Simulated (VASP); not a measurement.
A run of VASP 6.6.1:

INCAR

```
PREC = Accurate
ENCUT = 400
EDIFF = 1E-6
ISMEAR = -1
SIGMA = 0.0816
LREAL = F
LASPH = T
NELM = 120
ALGO = Normal
ISIF = 2
LWAVE = F
LCHARG = T
GGA = PE
LELF = T
LVHAR = T
NBANDS = 28
GGA_COMPAT = F
```

The input KPOINTS:

```
Automatic mesh
0
Gamma
  5 5 5
```

Contents of POSCAR:

```
Ca3Sc
1.0
    5.5254140678      0.0000000000      0.0000000000
    0.0000000000      5.5254140678      0.0000000000
    0.0000000000      0.0000000000      5.5254140678
Sc Ca
1 3
Direct
    0.0000000000      0.0000000000      0.0000000000
    0.5000000000      0.5000000000      0.0000000000
    0.5000000000      0.0000000000      0.5000000000
    0.0000000000      0.5000000000      0.5000000000
```

Potentials or basis: VASP PAW PBE potentials, release 64 (Sc_sv, Ca_sv).

Launch:

```console
$ cat potpaw_PBE.64/Sc_sv/POTCAR potpaw_PBE.64/Ca_sv/POTCAR > POTCAR
$ mpirun -np 1 vasp_std > vasp.out
```

Hardware: 1 thread of Intel Xeon 8481C (shared host).

Question: How long does it take, and how much memory?

Answer: Wall time 70 s on 1 thread of Intel Xeon 8481C (shared host), peak memory 0.21 GiB. Counts: scf iterations 19, k points 10.
